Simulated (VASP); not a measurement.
A run of VASP 6.6.1:

File POSCAR:

```
YN
1.0
    0.0000000000      2.4723888561      2.4355319754
    2.4723888561      0.0000000000      2.4355319754
    2.4723888561      2.4723888561      0.0000000000
Y N
1 1
Direct
    0.0000000000      0.0000000000      0.0000000000
    0.5000000000      0.5000000000      0.5000000000
```

File INCAR.step1:

```
  ALGO = Normal
  EDIFF = 1E-5
  ENCUT = 660
  GGA = PE
  GGA_COMPAT = False
  ISMEAR = 0
  LASPH = True
  LCHARG = False
  LREAL = False
  LWAVE = True
  NBANDS = 15
  NELM = 120
  PREC = Accurate
  SIGMA = 0.01
```

File INCAR.step2:

```
  ALGO = Normal
  EDIFF = 1E-6
  ENCUT = 660
  GGA_COMPAT = False
  ISIF = 2
  ISMEAR = 0
  ISTART = 1
  LASPH = True
  LCHARG = True
  LELF = True
  LMIXTAU = True
  LREAL = False
  LVHAR = True
  LWAVE = False
  METAGGA = R2SCAN
  NBANDS = 15
  NELM = 120
  PREC = Accurate
  SIGMA = 0.01
```

KPOINTS

```
k-points
0
Gamma
  10 10 10
```

Potentials or basis: VASP PAW PBE potentials, release 64 (Y_sv, N).

Launch:

```sh
$ cat potpaw_PBE.64/Y_sv/POTCAR potpaw_PBE.64/N/POTCAR > POTCAR
$ cp INCAR.step1 INCAR
$ mpirun -np 1 vasp_std > vasp.out
$ cp INCAR.step2 INCAR
$ mpirun -np 1 vasp_std > vasp.out
```

Hardware: 1 thread of Intel Xeon 6975P-C (shared host).

Q: Estimate the wall time of this run.

A: It took 4.2 min on 1 thread of Intel Xeon 6975P-C (shared host), peak memory 0.24 GiB. Counts: k points 102.
